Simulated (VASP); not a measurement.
# AlCo (Pm-3m) in VASP: single point with PBE

Aim: the single point of AlCo with PBE.

All numbers are computed with VASP 6.6.1; they aren't measurements. Logs are shortened: lines on timing, memory, paths and dates and some standing lists are left out, and cuts for length are marked.

## 1. The cell of the first run

The structure is cubic, space group Pm-3m (No. 221). Conventional cell: a = 2.852 Å, b = 2.852 Å, c = 2.852 Å, α = 90.00°, β = 90.00°, γ = 90.00°. Al (site symmetry m-3m) has 8 Co at 2.47 Å and 6 Al at 2.85 Å within 3.3 Å. Co (site symmetry m-3m) has 8 Al at 2.47 Å and 6 Co at 2.85 Å within 3.3 Å.

## 2. Single point, PBE

File INCAR:

```
PREC = Accurate ; ENCUT = 520
EDIFF = 1E-6 ; ISMEAR = 0
SIGMA = 0.1 ; LREAL = F
LASPH = T ; NELM = 60
ALGO = Normal ; ISIF = 2
LWAVE = F ; LCHARG = T
GGA = PE ; LELF = T
LVHAR = T ; NBANDS = 13
```

File KPOINTS:

```
Automatic mesh
0
Gamma
  20 20 20
```

File POSCAR:

```
AlCo
1.0
    2.8520618926      0.0000000000      0.0000000000
    0.0000000000      2.8520618926      0.0000000000
    0.0000000000      0.0000000000      2.8520618926
Al Co
1 1
Direct
    0.5000000000      0.5000000000      0.5000000000
    0.0000000000      0.0000000000      0.0000000000
```

Potentials or basis: VASP PAW PBE potentials, release 64 (Al, Co).

Started as:

```console
$ cat potpaw_PBE.64/Al/POTCAR potpaw_PBE.64/Co/POTCAR > POTCAR
$ mpirun -np 1 vasp_std > vasp.out
```

OUTCAR:

```text
PREC = Accurate
   ENCUT = 520
   EDIFF = 1E-6
   ISMEAR = 0
   LREAL = F
   LASPH = T
   NELM = 60
   ISIF = 2
   GGA = PE

 ion  position               nearest neighbor table
   1  0.500  0.500  0.500-   2 2.47   2 2.47   2 2.47   2 2.47   2 2.47   2 2.47   2 2.47   2 2.47

   2  0.000  0.000  0.000-   1 2.47   1 2.47   1 2.47   1 2.47   1 2.47   1 2.47   1 2.47   1 2.47

  LATTYP: Found a simple cubic cell.
 ALAT       =     2.8520618926

  Lattice vectors:

 A1 = (   2.8520618926,   0.0000000000,   0.0000000000)
 A2 = (   0.0000000000,   2.8520618926,   0.0000000000)
 A3 = (   0.0000000000,   0.0000000000,   2.8520618926)

Analysis of symmetry for initial positions (statically):
=====================================================================
 Subroutine PRICEL returns:
 Original cell was already a primitive cell.

 Routine SETGRP: Setting up the symmetry group for a
 simple cubic supercell.

 Subroutine GETGRP returns: Found 48 space group operations
 (whereof 48 operations were pure point group operations)
 out of a pool of 48 trial point group operations.

The static configuration has the point symmetry O_h .

Analysis of symmetry for dynamics (positions and initial velocities):
=====================================================================
 Subroutine PRICEL returns:
 Original cell was already a primitive cell.

 Routine SETGRP: Setting up the symmetry group for a
 simple cubic supercell.

 Subroutine GETGRP returns: Found 48 space group operations
 (whereof 48 operations were pure point group operations)
 out of a pool of 48 trial point group operations.

The dynamic configuration has the point symmetry O_h .

 Subroutine INISYM returns: Found 48 space group operations
 (whereof 48 operations are pure point group operations),
 and found     1 'primitive' translations

----------------------------------------------------------------------------------------

                                     Primitive cell

  volume of cell :      23.1994

  direct lattice vectors                    reciprocal lattice vectors
     2.852061893  0.000000000  0.000000000     0.350623527  0.000000000  0.000000000
     0.000000000  2.852061893  0.000000000     0.000000000  0.350623527  0.000000000
     0.000000000  0.000000000  2.852061893     0.000000000  0.000000000  0.350623527

  length of vectors
     2.852061893  2.852061893  2.852061893     0.350623527  0.350623527  0.350623527

  position of ions in fractional coordinates (direct lattice)
     0.500000000  0.500000000  0.500000000
     0.000000000  0.000000000  0.000000000

  ion indices of the primitive-cell ions
   primitive index   ion index
                 1           1
                 2           2

----------------------------------------------------------------------------------------

 KPOINTS: Automatic mesh

Automatic generation of k-mesh.
 Grid dimensions read from file:
 generate k-points for:   20   20   20

 Generating k-lattice:

  Cartesian coordinates                     Fractional coordinates (reciprocal lattice)
     0.017531176  0.000000000  0.000000000     0.050000000  0.000000000  0.000000000
     0.000000000  0.017531176  0.000000000     0.000000000  0.050000000  0.000000000
     0.000000000  0.000000000  0.017531176     0.000000000  0.000000000  0.050000000

  Length of vectors
     0.017531176  0.017531176  0.017531176

  Shift w.r.t. Gamma in fractional coordinates (k-lattice)
     0.000000000  0.000000000  0.000000000

 Subroutine IBZKPT returns following result:
 ===========================================

 Found    286 irreducible k-points:

 Following reciprocal coordinates:
            Coordinates               Weight
  0.000000  0.000000  0.000000      1.000000
  0.050000  0.000000  0.000000      6.000000
  0.100000  0.000000  0.000000      6.000000
  0.150000  0.000000  0.000000      6.000000
  0.200000  0.000000  0.000000      6.000000
  0.250000  0.000000  0.000000      6.000000
[... 16 lines left out ...]
  0.150000  0.100000  0.000000     24.000000
  0.200000  0.100000  0.000000     24.000000
 [... further k-points ...]
   k-points           NKPTS =    286   k-points in BZ     NKDIM =    286   number of bands    NBANDS=     13
   number of dos      NEDOS =    301   number of ions     NIONS =      2
   total plane-waves  NPLWV =  13824
   dimension x,y,z NGX =    24 NGY =   24 NGZ =   24
   dimension x,y,z NGXF=    48 NGYF=   48 NGZF=   48
   ions per type =               1   1
   NGX,Y,Z   is equivalent  to a cutoff of  13.99, 13.99, 13.99 a.u.
   NGXF,Y,Z  is equivalent  to a cutoff of  27.98, 27.98, 27.98 a.u.
 SYSTEM =  unknown system
   PREC   = accura    normal or accurate (medium, high low for compatibility)
   ISTART =      0    job   : 0-new  1-cont  2-samecut
   ICHARG =      2    charge: 1-file 2-atom 10-const
   ISPIN  =      1    spin polarized calculation?
   LNONCOLLINEAR =      F non collinear calculations
   LSORBIT =      F    spin-orbit coupling
   LASPH  =      T    aspherical Exc in radial PAW
   ENCUT  =  520.0 eV  38.22 Ry    6.18 a.u.   5.30  5.30  5.30*2*pi/ulx,y,z
   NELM   =     60;   NELMIN=  2; NELMDL= -5     # of ELM steps
   EDIFF  = 0.1E-05   stopping-criterion for ELM
   LREAL  =      F    real-space projection
   EDIFFG = 0.1E-04   stopping-criterion for IOM
   NSW    =      0    number of steps for IOM
   IBRION =     -1    ionic relax: 0-MD 1-quasi-New 2-CG
   NFREE  =      0    steps in history (QN), initial steepest desc. (CG)
   ISIF   =      2    stress and relaxation
   ISYM   =      2    0-nonsym 1-usesym 2-fastsym
   POTIM  = 0.5000    time-step for ionic-motion
   TEBEG  =    0.0;   TEEND  =   0.0 temperature during run
   PSTRESS=    0.0 pullay stress
   NELECT =      12.0000    total number of electrons
   NUPDOWN=      -1.0000    fix difference up-down
   EMIN   =  10.00;   EMAX   =-10.00  energy-range for DOS
   EFERMI =   0.00;   METHOD = LEGACY
   ISMEAR =     0;   SIGMA  =   0.10  broadening in eV -4-tet -1-fermi 0-gaus
   EFERMI_NEDOS =   21; number of points for ismear=-14 and -15
   IALGO  =     38    algorithm
   IMIX   =      4    mixing-type and parameters
     AMIX     =   0.40;   BMIX     =  1.00
     AMIX_MAG =   1.60;   BMIX_MAG =  1.00
  volume/ion in A,a.u.               =      11.60        78.28
  Fermi-wavevector in a.u.,A,eV,Ry     =   1.314144  2.483372 23.496915  1.726975
  Thomas-Fermi vector in A             =   2.444417
   LORBIT       =      0    0 simple, 1 ext, 2 COOP (PROOUT), +10 PAW based schemes
   GGA     = PE    functional components
   LHFCALC =     F    Hartree Fock is set to
   AEXX    =    0.0000 exact exchange contribution
   IVDW    =     0    specifies the selected vdW correction
   LEPSILON=     F    determine dielectric tensor
   LRPA    =     F    only Hartree local field effects (RPA)
 non-spin polarized calculation
 Gauss-broadening in eV      SIGMA  =   0.10
  energy-cutoff  :      520.00
  volume of cell :       23.20
 maximum number of plane-waves:       647
 NGX is ok and might be reduce to    24
   NGX = 11   NGY = 11   NGZ = 11

 number of electron      11.9999996 magnetization

 Free energy of the ion-electron system (eV)
  ---------------------------------------------------
  ext. energy  EPLUGINS =         0.00000000
  ---------------------------------------------------
  free energy    TOTEN  =       -11.99065277 eV

  energy without entropy =      -11.98700266  energy(sigma->0) =      -11.98882771

 E-fermi :  10.5514     XC(G=0): -12.2546

 val. band max:       10.5488349837   @ k =   0.5000   0.3500   0.0500
 cond. band min:      10.5633867547   @ k =   0.5000   0.4000   0.1500
 fundamental gap:      0.0145517710
 Fermi energy:        10.5513754893

 k-point     1 :       0.0000    0.0000    0.0000
  band No.  band energies     occupation
      1      -0.5142      2.00000
      2       7.5955      2.00000
      3       7.5955      2.00000
      4       9.7041      2.00000
      5       9.7041      2.00000
      6       9.7041      2.00000
      7      16.4997      0.00000
      8      16.4997      0.00000
      9      16.4997      0.00000
     10      19.2703      0.00000
     11      19.2703      0.00000
     12      25.6563      0.00000
     13      32.1372      0.00000

 k-point     2 :       0.0500    0.0000    0.0000
  band No.  band energies     occupation
      1      -0.4668      2.00000
      2       7.5913      2.00000
      3       7.6087      2.00000
      4       9.6782      2.00000
      5       9.6782      2.00000
      6       9.7068      2.00000
      7      15.9877      0.00000
      8      16.5663      0.00000
      9      16.5663      0.00000
     10      19.2644      0.00000
     11      19.7484      0.00000
     12      25.8088      0.00000
     13      31.5154      0.00000

 k-point     3 :       0.1000    0.0000    0.0000
  band No.  band energies     occupation
      1      -0.3251      2.00000
      2       7.5723      2.00000
      3       7.6473      2.00000
      4       9.6049      2.00000
      5       9.6049      2.00000
      6       9.7146      2.00000
      7      14.9738      0.00000
      8      16.7618      0.00000
      9      16.7618      0.00000
     10      19.2465      0.00000
     11      20.6492      0.00000
     12      26.2815      0.00000
     13      30.3705      0.00000

 k-point     4 :       0.1500    0.0000    0.0000
  band No.  band energies     occupation
      1      -0.0903      2.00000
      2       7.5178      2.00000
      3       7.7083      2.00000
      4       9.4955      2.00000
      5       9.4955      2.00000
      6       9.7267      2.00000
      7      13.8919      0.00000
      8      17.0755      0.00000
      9      17.0755      0.00000
     10      19.2173      0.00000
     11      21.5286      0.00000
     12      27.0972      0.00000
     13      29.1448      0.00000

 k-point     5 :       0.2000    0.0000    0.0000
  band No.  band energies     occupation
      1       0.2357      2.00000
      2       7.3903      2.00000
      3       7.7868      2.00000
      4       9.3650      2.00000
      5       9.3650      2.00000
      6       9.7421      2.00000
      7      12.8915      0.00000
      8      17.4934      0.00000
      9      17.4934      0.00000
     10      19.1777      0.00000
     11      22.2775      0.00000
     12      27.9317      0.00000
     13      27.9426      0.00000
[... 257 lines left out ...]
 k-point    22 :       0.1000    0.1000    0.0000
  band No.  band energies     occupation
      1      -0.1373      2.00000
      2       7.6016      2.00000
      3       7.6563      2.00000
      4       9.4934      2.00000
      5       9.5930      2.00000
      6       9.6413      2.00000
      7      14.9248      0.00000
      8      15.4920      0.00000
      9      17.0198      0.00000
     10      19.9404      0.00000
     11      21.4511      0.00000
     12      26.8086      0.00000
     13      28.5684      0.00000

 k-point    23 :       0.1500    0.1000    0.0000
  band No.  band energies     occupation
      1       0.0959      2.00000
      2       7.5711      2.00000
      3       7.7047      2.00000
      4       9.3730      2.00000
      5       9.5014      2.00000
      6       9.6392      2.00000
      7      14.0305      0.00000
      8      15.5588      0.00000
      9      17.3293      0.00000
     10      20.0669      0.00000
     11      22.3223      0.00000
     12      27.3299      0.00000
     13      27.5565      0.00000

 k-point    24 :       0.2000    0.1000    0.0000
  band No.  band energies     occupation
      1       0.4195      2.00000
      2       7.4584      2.00000
      3       7.7829      2.00000
      4       9.2357      2.00000
      5       9.3757      2.00000
      6       9.6539      2.00000
      7      13.0437      0.00000
      8      15.8741      0.00000
      9      17.7421      0.00000
     10      20.1127      0.00000
     11      23.1478      0.00000
     12      26.2208      0.00000
     13      28.0453      0.00000

 [... further k-points ...]

------------------------ aborting loop because EDIFF is reached ----------------------------------------

  FORCE on cell =-STRESS in cart. coord.  units (eV):
  Direction    XX          YY          ZZ          XY          YZ          ZX
  --------------------------------------------------------------------------------------
  -------------------------------------------------------------------------------------
  Total       -0.0064734     -0.0064734     -0.0064734     -0.0000000      0.0000000     -0.0000000
  in kB       -0.4470615     -0.4470615     -0.4470615     -0.0000000      0.0000000     -0.0000000
  external PRESSURE =      -0.4470615 kB  Pullay stress =       0.0000000 kB

 VOLUME and BASIS-vectors are now :
 -----------------------------------------------------------------------------
  energy-cutoff  :      520.00
  volume of cell :       23.20
      direct lattice vectors                 reciprocal lattice vectors
     2.852061893  0.000000000  0.000000000     0.350623527  0.000000000  0.000000000
     0.000000000  2.852061893  0.000000000     0.000000000  0.350623527  0.000000000
     0.000000000  0.000000000  2.852061893     0.000000000  0.000000000  0.350623527

 POSITION                                       TOTAL-FORCE (eV/Angst)
 -----------------------------------------------------------------------------------
      1.42603      1.42603      1.42603         0.000000      0.000000      0.000000
      0.00000      0.00000      0.00000         0.000000      0.000000      0.000000
 -----------------------------------------------------------------------------------
    total drift:                               -0.000000      0.000000      0.000000

  FREE ENERGIE OF THE ION-ELECTRON SYSTEM (eV)
  ---------------------------------------------------
  free  energy   TOTEN  =       -11.9906527666 eV

  energy  without entropy=      -11.9870026578  energy(sigma->0) =      -11.98882771
```

Wall time 1.9 min (1 thread of AMD EPYC 7R13, shared host); peak memory 0.18 GiB.

What came out:

```
Free energy            : -11.9907 eV
Pressure               : 0.0 GPa
Band gap on the k mesh : zero (bands 6 and 7 overlap by 2.63 eV)
```

Levels at points of the mesh, in eV from the Fermi level:
```csv
k point,band 4,band 5,band 6,band 7,band 8,band 9
"(0.00, 0.00, 0.00)",-0.85,-0.85,-0.85,5.95,5.95,5.95
"(0.50, 0.00, 0.00)",-1.72,-1.72,-0.74,0.17,8.39,10.59
"(0.50, 0.50, 0.00)",-2.68,-1.51,-1.51,-0.25,2.41,3.43
"(0.50, 0.50, 0.50)",-0.21,-0.21,2.38,2.38,2.38,4.08
```

Caveat: the run has no spin polarisation. Spin polarisation is off, so any magnetic state and its effect on volume and gap are missing.
